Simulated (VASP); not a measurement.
Wanted: the native input for a VASP 6.6.1 run.

- Task: single point
- Functional: PBE
- Dispersion: D4
- Potentials or basis: VASP PAW PBE potentials, release 64 (Ti_sv, Se)
- Cutoff: 500 eV
- k mesh: 8 × 8 × 8
- Occupations: fermi-dirac, width 0.05 eV
- Spin: no spin polarisation
- Dipole correction: no
- Further INCAR settings: ALGO = Normal; EDIFF = 1e-06; NBANDS = 16

The structure of TiSe lies in POSCAR:

```
TiSe
1.0
    3.1704012015      0.0000000000      0.0000000000
    0.0000000000      3.1704012015      0.0000000000
    0.0000000000      0.0000000000      3.1704012015
Ti Se
1 1
Direct
    0.0000000000      0.0000000000      0.0000000000
    0.5000000000      0.5000000000      0.5000000000
```

The input as run:

INCAR

```
SYSTEM = TiSe
ALGO = Normal
EDIFF = 1E-6
ENCUT = 500
GGA = PE
GGA_COMPAT = .FALSE.
ISIF = 2
ISMEAR = -1
IVDW = 13
LASPH = .TRUE.
LCHARG = .FALSE.
LREAL = .FALSE.
LWAVE = .FALSE.
NBANDS = 16
NELM = 120
PREC = Accurate
SIGMA = 0.05
```

KPOINTS

```
k-points
0
G
  8 8 8
  0 0 0
```

Potentials or basis: VASP PAW PBE potentials, release 64 (Ti_sv, Se).

Run with:

```sh
$ cat potpaw_PBE.64/Ti_sv/POTCAR potpaw_PBE.64/Se/POTCAR > POTCAR
$ mpirun -np 1 vasp_std > vasp.out
```

Results of the run:

The pressure is 0.2 GPa and the band gap on the k mesh is zero (bands 9 and 10 overlap by 4.03 eV). The dispersion energy per atom is -0.388 eV.

Wall time 8.8 s on 1 thread of Intel Xeon 8481C (shared host), peak memory 0.15 GiB.
